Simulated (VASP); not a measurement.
Set up this calculation in VASP 6.6.1, as the native input.

- Task: single point
- Functional: PBE
- Potentials or basis: VASP PAW PBE potentials, release 64 (Cr_pv)
- Cutoff: 520 eV
- k mesh: 10 × 10 × 1
- Occupations: fermi-dirac, width 0.08 eV
- Spin: collinear spin, ferromagnetic start
- Starting moments: [2.0, 2.0, 2.0, 2.0] μB
- Dipole correction: yes
- Further INCAR settings: ALGO = Normal; EDIFF = 1e-07; NBANDS = 36

The structure of Cr lies in POSCAR:

```
Cr
1.0
    4.0283716178      0.0000000000      0.0000000000
   -2.0141858089      3.4886721569      0.0000000000
    0.0000000000      0.0000000000     18.4669000000
Cr
4
Direct
    0.0000000000      0.0000000000      0.4277009472
    0.3333333333      0.6666666667      0.4879829593
    0.6666666667      0.3333333333      0.5120171885
    0.0000000000      0.0000000000      0.5722989048
```

The input as run:

INCAR

```
ALGO = Normal
DIPOL = 0.5 0.5 0.500
EDIFF = 1E-7
ENCUT = 520
GGA = PE
IDIPOL = 3
ISIF = 2
ISMEAR = -1
ISPIN = 2
LASPH = True
LCHARG = False
LDIPOL = True
LMAXMIX = 4
LORBIT = 11
LREAL = False
LWAVE = False
MAGMOM = 2 2 2 2
NBANDS = 36
NELM = 150
PREC = Accurate
SIGMA = 0.08
```

KPOINTS

```
k-points
0
Gamma
  10 10 1
```

Potentials or basis: VASP PAW PBE potentials, release 64 (Cr_pv).

Run with:

```sh
$ cat potpaw_PBE.64/Cr_pv/POTCAR > POTCAR
$ mpirun -np 1 vasp_std > vasp.out
```

It gave:

| Quantity | Value |
| --- | --- |
| Largest force | 0.032 eV/Å |
| Net moment | 3.82 μB per cell |
| Site moments | Cr +3.17, -1.49 (each value once) μB |
| Valence electrons inside the program's atomic spheres | Cr 10.58, 10.92 (each value once) |

Run time: 14 min on 1 thread of Intel Xeon 8481C, with other jobs on the host, peak memory 0.54 GiB.
